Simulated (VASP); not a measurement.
# LiF (Fm-3m) in VASP: single point with PBE

Aim: the single point of LiF with PBE.

Everything below comes from runs of VASP 6.6.1. Logs are shortened: lines on timing, memory, paths and dates and some standing lists are left out, and cuts for length are marked.

## (1) The cell of the first run

Symmetry: Fm-3m, No. 225, cubic system. Conventional cell: a = 4.068 Å, b = 4.068 Å, c = 4.068 Å, α = 90.00°, β = 90.00°, γ = 90.00°. Li (site symmetry m-3m) has 6 F at 2.03 Å within 2.7 Å. F (site symmetry m-3m) has 6 Li at 2.03 Å within 2.7 Å.

## (2) Single point, PBE

The input, INCAR:

```
PREC = Accurate ; ENCUT = 750
EDIFF = 1E-6 ; ISMEAR = 0
SIGMA = 0.02 ; LREAL = F
LASPH = T ; NELM = 120
ALGO = Normal ; ISIF = 2
LWAVE = F ; LCHARG = F
GGA = PE ; NBANDS = 12
GGA_COMPAT = F
```

The input, KPOINTS:

```
regular mesh
0
Gamma
  10 10 10
```

The input, POSCAR:

```
LiF
1.0
    0.0000000000      2.0340907705      2.0340907705
    2.0340907705      0.0000000000      2.0340907705
    2.0340907705      2.0340907705      0.0000000000
Li F
1 1
Direct
    0.0000000000      0.0000000000      0.0000000000
    0.5000000000      0.5000000000      0.5000000000
```

Potentials or basis: VASP PAW PBE potentials, release 64 (Li_sv, F).

Started as:

```
$ cat potpaw_PBE.64/Li_sv/POTCAR potpaw_PBE.64/F/POTCAR > POTCAR
$ mpirun -np 1 vasp_std > vasp.out
```

OUTCAR:

```text
PREC = Accurate
   ENCUT = 750
   EDIFF = 1E-6
   ISMEAR = 0
   LREAL = F
   LASPH = T
   NELM = 120
   ISIF = 2
   GGA = PE

 ion  position               nearest neighbor table
   1  0.000  0.000  0.000-   2 2.03   2 2.03   2 2.03   2 2.03   2 2.03   2 2.03
   2  0.500  0.500  0.500-   1 2.03   1 2.03   1 2.03   1 2.03   1 2.03   1 2.03

  LATTYP: Found a face centered cubic cell.
 ALAT       =     4.0681815410

  Lattice vectors:

 A1 = (   0.0000000000,   2.0340907705,   2.0340907705)
 A2 = (   2.0340907705,   0.0000000000,   2.0340907705)
 A3 = (   2.0340907705,   2.0340907705,   0.0000000000)

Analysis of symmetry for initial positions (statically):
=====================================================================
 Subroutine PRICEL returns:
 Original cell was already a primitive cell.

 Routine SETGRP: Setting up the symmetry group for a
 face centered cubic supercell.

 Subroutine GETGRP returns: Found 48 space group operations
 (whereof 48 operations were pure point group operations)
 out of a pool of 48 trial point group operations.

The static configuration has the point symmetry O_h .

Analysis of symmetry for dynamics (positions and initial velocities):
=====================================================================
 Subroutine PRICEL returns:
 Original cell was already a primitive cell.

 Routine SETGRP: Setting up the symmetry group for a
 face centered cubic supercell.

 Subroutine GETGRP returns: Found 48 space group operations
 (whereof 48 operations were pure point group operations)
 out of a pool of 48 trial point group operations.

The dynamic configuration has the point symmetry O_h .

 Subroutine INISYM returns: Found 48 space group operations
 (whereof 48 operations are pure point group operations),
 and found     1 'primitive' translations

----------------------------------------------------------------------------------------

                                     Primitive cell

  volume of cell :      16.8322

  direct lattice vectors                    reciprocal lattice vectors
     0.000000000  2.034090771  2.034090771    -0.245810073  0.245810073  0.245810073
     2.034090771  0.000000000  2.034090771     0.245810073 -0.245810073  0.245810073
     2.034090771  2.034090771  0.000000000     0.245810073  0.245810073 -0.245810073

  length of vectors
     2.876638755  2.876638755  2.876638755     0.425755535  0.425755535  0.425755535

  position of ions in fractional coordinates (direct lattice)
     0.000000000  0.000000000  0.000000000
     0.500000000  0.500000000  0.500000000

  ion indices of the primitive-cell ions
   primitive index   ion index
                 1           1
                 2           2

----------------------------------------------------------------------------------------

 KPOINTS: regular mesh

Automatic generation of k-mesh.
 Grid dimensions read from file:
 generate k-points for:   10   10   10

 Generating k-lattice:

  Cartesian coordinates                     Fractional coordinates (reciprocal lattice)
    -0.024581007  0.024581007  0.024581007     0.100000000  0.000000000  0.000000000
     0.024581007 -0.024581007  0.024581007     0.000000000  0.100000000  0.000000000
     0.024581007  0.024581007 -0.024581007     0.000000000  0.000000000  0.100000000

  Length of vectors
     0.042575553  0.042575553  0.042575553

  Shift w.r.t. Gamma in fractional coordinates (k-lattice)
     0.000000000  0.000000000  0.000000000

 Subroutine IBZKPT returns following result:
 ===========================================

 Found     47 irreducible k-points:

 Following reciprocal coordinates:
            Coordinates               Weight
  0.000000  0.000000  0.000000      1.000000
  0.100000  0.000000  0.000000      8.000000
  0.200000  0.000000  0.000000      8.000000
  0.300000  0.000000  0.000000      8.000000
  0.400000  0.000000  0.000000      8.000000
  0.500000  0.000000  0.000000      4.000000
[... 16 lines left out ...]
  0.300000  0.300000  0.000000      6.000000
  0.400000  0.300000  0.000000     24.000000
 [... further k-points ...]
   k-points           NKPTS =     47   k-points in BZ     NKDIM =     47   number of bands    NBANDS=     12
   number of dos      NEDOS =    301   number of ions     NIONS =      2
   total plane-waves  NPLWV =  21952
   dimension x,y,z NGX =    28 NGY =   28 NGZ =   28
   dimension x,y,z NGXF=    56 NGYF=   56 NGZF=   56
   ions per type =               1   1
   NGX,Y,Z   is equivalent  to a cutoff of  16.18, 16.18, 16.18 a.u.
   NGXF,Y,Z  is equivalent  to a cutoff of  32.36, 32.36, 32.36 a.u.
 SYSTEM =  unknown system
   PREC   = accura    normal or accurate (medium, high low for compatibility)
   ISTART =      0    job   : 0-new  1-cont  2-samecut
   ICHARG =      2    charge: 1-file 2-atom 10-const
   ISPIN  =      1    spin polarized calculation?
   LNONCOLLINEAR =      F non collinear calculations
   LSORBIT =      F    spin-orbit coupling
   LASPH  =      T    aspherical Exc in radial PAW
   ENCUT  =  750.0 eV  55.12 Ry    7.42 a.u.   6.42  6.42  6.42*2*pi/ulx,y,z
   NELM   =    120;   NELMIN=  2; NELMDL= -5     # of ELM steps
   EDIFF  = 0.1E-05   stopping-criterion for ELM
   LREAL  =      F    real-space projection
   EDIFFG = 0.1E-04   stopping-criterion for IOM
   NSW    =      0    number of steps for IOM
   IBRION =     -1    ionic relax: 0-MD 1-quasi-New 2-CG
   NFREE  =      0    steps in history (QN), initial steepest desc. (CG)
   ISIF   =      2    stress and relaxation
   ISYM   =      2    0-nonsym 1-usesym 2-fastsym
   POTIM  = 0.5000    time-step for ionic-motion
   TEBEG  =    0.0;   TEEND  =   0.0 temperature during run
   PSTRESS=    0.0 pullay stress
   NELECT =      10.0000    total number of electrons
   NUPDOWN=      -1.0000    fix difference up-down
   EMIN   =  10.00;   EMAX   =-10.00  energy-range for DOS
   EFERMI =   0.00;   METHOD = LEGACY
   ISMEAR =     0;   SIGMA  =   0.02  broadening in eV -4-tet -1-fermi 0-gaus
   EFERMI_NEDOS =   21; number of points for ismear=-14 and -15
   IALGO  =     38    algorithm
   IMIX   =      4    mixing-type and parameters
     AMIX     =   0.40;   BMIX     =  1.00
     AMIX_MAG =   1.60;   BMIX_MAG =  1.00
  volume/ion in A,a.u.               =       8.42        56.79
  Fermi-wavevector in a.u.,A,eV,Ry     =   1.376241  2.600718 25.769970  1.894039
  Thomas-Fermi vector in A             =   2.501504
   LORBIT       =      0    0 simple, 1 ext, 2 COOP (PROOUT), +10 PAW based schemes
   GGA     = PE    functional components
   LHFCALC =     F    Hartree Fock is set to
   AEXX    =    0.0000 exact exchange contribution
   IVDW    =     0    specifies the selected vdW correction
   LEPSILON=     F    determine dielectric tensor
   LRPA    =     F    only Hartree local field effects (RPA)
 non-spin polarized calculation
 Gauss-broadening in eV      SIGMA  =   0.02
  energy-cutoff  :      750.00
  volume of cell :       16.83
 maximum number of plane-waves:       801
 NGX is ok and might be reduce to    28

 number of electron      10.0000000 magnetization

 number of electron       9.9999999 magnetization

 Free energy of the ion-electron system (eV)
  ---------------------------------------------------
  ext. energy  EPLUGINS =         0.00000000
  ---------------------------------------------------
  free energy    TOTEN  =        -9.64512430 eV

  energy without entropy =       -9.64512430  energy(sigma->0) =       -9.64512430

 E-fermi :  -1.0576     XC(G=0):  -9.8402

 val. band max:       -1.2048932595   @ k =   0.0000   0.0000   0.0000
 cond. band min:       7.6143533034   @ k =   0.0000   0.0000   0.0000
 fundamental gap:      8.8192465628
 Fermi energy:        -1.0575963590

 k-point     1 :       0.0000    0.0000    0.0000
  band No.  band energies     occupation
      1     -42.1801      2.00000
      2     -21.0966      2.00000
      3      -1.2049      2.00000
      4      -1.2049      2.00000
      5      -1.2049      2.00000
      6       7.6144      0.00000
      7      22.3751      0.00000
      8      22.3751      0.00000
      9      22.3751      0.00000
     10      22.8313      0.00000
     11      22.8313      0.00000
     12      22.8313      0.00000

 k-point     2 :       0.1000    0.0000    0.0000
  band No.  band energies     occupation
      1     -42.1753      2.00000
      2     -21.0598      2.00000
      3      -1.4847      2.00000
      4      -1.2272      2.00000
      5      -1.2272      2.00000
      6       7.9056      0.00000
      7      19.7938      0.00000
      8      21.1782      0.00000
      9      21.1782      0.00000
     10      23.8359      0.00000
     11      23.8359      0.00000
     12      23.8375      0.00000

 k-point     3 :       0.2000    0.0000    0.0000
  band No.  band energies     occupation
      1     -42.1625      2.00000
      2     -20.9604      2.00000
      3      -2.1525      2.00000
      4      -1.2835      2.00000
      5      -1.2835      2.00000
      6       8.5672      0.00000
      7      17.3492      0.00000
      8      19.7230      0.00000
      9      19.7230      0.00000
     10      24.7726      0.00000
     11      25.1641      0.00000
     12      25.1641      0.00000
[... 286 lines left out ...]
 k-point    23 :       0.3000    0.3000    0.0000
  band No.  band energies     occupation
      1     -42.1370      2.00000
      2     -20.7024      2.00000
      3      -3.0371      2.00000
      4      -1.8382      2.00000
      5      -1.8382      2.00000
      6      10.7687      0.00000
      7      16.5620      0.00000
      8      17.5237      0.00000
      9      18.8803      0.00000
     10      18.8803      0.00000
     11      32.5742      0.00000
     12      32.8935      0.00000

 k-point    24 :       0.4000    0.3000    0.0000
  band No.  band energies     occupation
      1     -42.1275      2.00000
      2     -20.5992      2.00000
      3      -3.4320      2.00000
      4      -2.0392      2.00000
      5      -1.9322      2.00000
      6      11.5960      0.00000
      7      15.4024      0.00000
      8      17.0068      0.00000
      9      18.6314      0.00000
     10      19.6944      0.00000
     11      32.0376      0.00000
     12      33.1858      0.00000

 [... further k-points ...]

------------------------ aborting loop because EDIFF is reached ----------------------------------------

  FORCE on cell =-STRESS in cart. coord.  units (eV):
  Direction    XX          YY          ZZ          XY          YZ          ZX
  --------------------------------------------------------------------------------------
  -------------------------------------------------------------------------------------
  Total       -0.0761237     -0.0761237     -0.0761237      0.0000000     -0.0000000      0.0000000
  in kB       -7.2458509     -7.2458509     -7.2458509      0.0000000     -0.0000000      0.0000000
  external PRESSURE =      -7.2458509 kB  Pullay stress =       0.0000000 kB

 VOLUME and BASIS-vectors are now :
 -----------------------------------------------------------------------------
  energy-cutoff  :      750.00
  volume of cell :       16.83
      direct lattice vectors                 reciprocal lattice vectors
     0.000000000  2.034090771  2.034090771    -0.245810073  0.245810073  0.245810073
     2.034090771  0.000000000  2.034090771     0.245810073 -0.245810073  0.245810073
     2.034090771  2.034090771  0.000000000     0.245810073  0.245810073 -0.245810073

 POSITION                                       TOTAL-FORCE (eV/Angst)
 -----------------------------------------------------------------------------------
      0.00000      0.00000      0.00000         0.000000      0.000000      0.000000
      2.03409      2.03409      2.03409        -0.000000     -0.000000     -0.000000
 -----------------------------------------------------------------------------------
    total drift:                                0.000000      0.000000      0.000000

  FREE ENERGIE OF THE ION-ELECTRON SYSTEM (eV)
  ---------------------------------------------------
  free  energy   TOTEN  =        -9.6451242983 eV

  energy  without entropy=       -9.6451242983  energy(sigma->0) =       -9.64512430
```

Wall time 11 s (1 thread of Intel Xeon Platinum 8375C at 2.90GHz (Ice Lake), shared host); peak memory 0.15 GiB.

Results:

| Quantity | Value |
| --- | --- |
| Free energy | -9.6451 eV |
| Pressure | -0.7 GPa |
| Band gap on the k mesh | 8.82 eV |

A k mesh can miss the band edges.
